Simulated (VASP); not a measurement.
Set up this calculation in VASP 6.6.1, as the native input.

* Task: single point
* Functional: PBE
* Potentials or basis: VASP PAW PBE potentials, release 64 (Na_pv, H)
* Cutoff: 520 eV
* k mesh: 6 × 6 × 6
* Occupations: gaussian, width 0.1 eV
* Spin: no spin polarisation
* Dipole correction: no
* Further INCAR settings: ALGO = Normal; EDIFF = 1e-06; NBANDS = 16

The structure of NaH lies in POSCAR:

```
NaH
1.0
    1.7629648000      1.0178482000      6.1056991000
   -1.7629648000      1.0178482000      6.1056991000
    0.0000000000     -2.0356964000      6.1056991000
Na H
2 2
Direct
    0.2419950000      0.2419950000      0.2419950000
    0.4063420000      0.4063420000      0.4063420000
    0.0137680000      0.0137680000      0.0137680000
    0.5235300000      0.5235300000      0.5235300000
```

One way to write it, as run:

INCAR

```
SYSTEM = NaH
PREC = Accurate ; ENCUT = 520
EDIFF = 1E-6 ; ISMEAR = 0
SIGMA = 0.1 ; LREAL = .False.
LASPH = .True. ; NELM = 80
ALGO = Normal ; ISIF = 2
LWAVE = .False. ; LCHARG = .False.
GGA = PE ; NBANDS = 16
```

KPOINTS

```
Automatic mesh
0
Gamma
  6 6 6
  0 0 0
```

Potentials or basis: VASP PAW PBE potentials, release 64 (Na_pv, H).

The run is started by

```bash
$ cat potpaw_PBE.64/Na_pv/POTCAR potpaw_PBE.64/H/POTCAR > POTCAR
$ mpirun -np 1 vasp_std > vasp.out
```

Results of the run:

* Pressure: 0.0 GPa
* Largest force: 0.003 eV/Å
* Band gap on the k mesh: 3.26 eV (least direct gap 3.77 eV)

It took 23 s on 1 thread of Intel(R) Xeon(R) 6975P-C (Granite Rapids), on a shared host, peak memory 0.29 GiB.
